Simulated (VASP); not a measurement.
Wanted: the native input for a VASP 6.6.1 run.

| Property | Result |
| --- | --- |
| Task | single point |
| Functional | LDA |
| Potentials or basis | VASP PAW LDA potentials, release 64 (Y_sv, Hg) |
| Cutoff | 500 eV |
| k mesh | 10 × 10 × 10 |
| Occupations | fermi-dirac, width 0.05 eV |
| Spin | no spin polarisation |
| Hubbard terms | Y d U = 5.0 eV |
| Dipole correction | no |
| Further INCAR settings | ALGO = Normal; EDIFF = 1e-06; NBANDS = 18 |

The structure of YHg lies in POSCAR:

```
YHg
1.0
    3.4162093815      0.0000000000      0.0000000000
    0.0000000000      3.4162093815      0.0000000000
    0.0000000000      0.0000000000      3.4162093815
Y Hg
1 1
Direct
    0.5000000000      0.5000000000      0.5000000000
    0.0000000000      0.0000000000      0.0000000000
```

The input as run:

INCAR

```
  PREC = Accurate
  ENCUT = 500
  EDIFF = 1E-6
  ISMEAR = -1
  SIGMA = 0.05
  LREAL = False
  LASPH = True
  NELM = 200
  ALGO = Normal
  ISIF = 2
  LWAVE = False
  LCHARG = True
  LMAXMIX = 4
  LDAU = True
  LDAUTYPE = 2
  LDAUL = 2 -1
  LDAUU = 5 0
  LDAUJ = 0 0
  LDAUPRINT = 1
  LELF = True
  LVHAR = True
  NBANDS = 18
  GGA_COMPAT = False
```

KPOINTS

```
regular mesh
0
Gamma
  10 10 10
```

Potentials or basis: VASP PAW LDA potentials, release 64 (Y_sv, Hg).

Run with:

```console
$ cat potpaw_LDA.64/Y_sv/POTCAR potpaw_LDA.64/Hg/POTCAR > POTCAR
$ mpirun -np 1 vasp_std > vasp.out
```

Results of the run:

```
Pressure               : 35.1 GPa
Band gap on the k mesh : zero (an odd number of electrons rules out a gap without spin polarisation)
```

Caveat: the cell stands under pressure; spin-orbit coupling is left out, which moves the levels of the heavy elements; U without spin polarisation on a metal has little footing; the U is typed as a test and isn't derived for this compound.

Run time: 27 s on 1 thread of Intel(R) Xeon(R) Processor (Emerald Rapids), with other jobs on the host, peak memory 0.18 GiB.
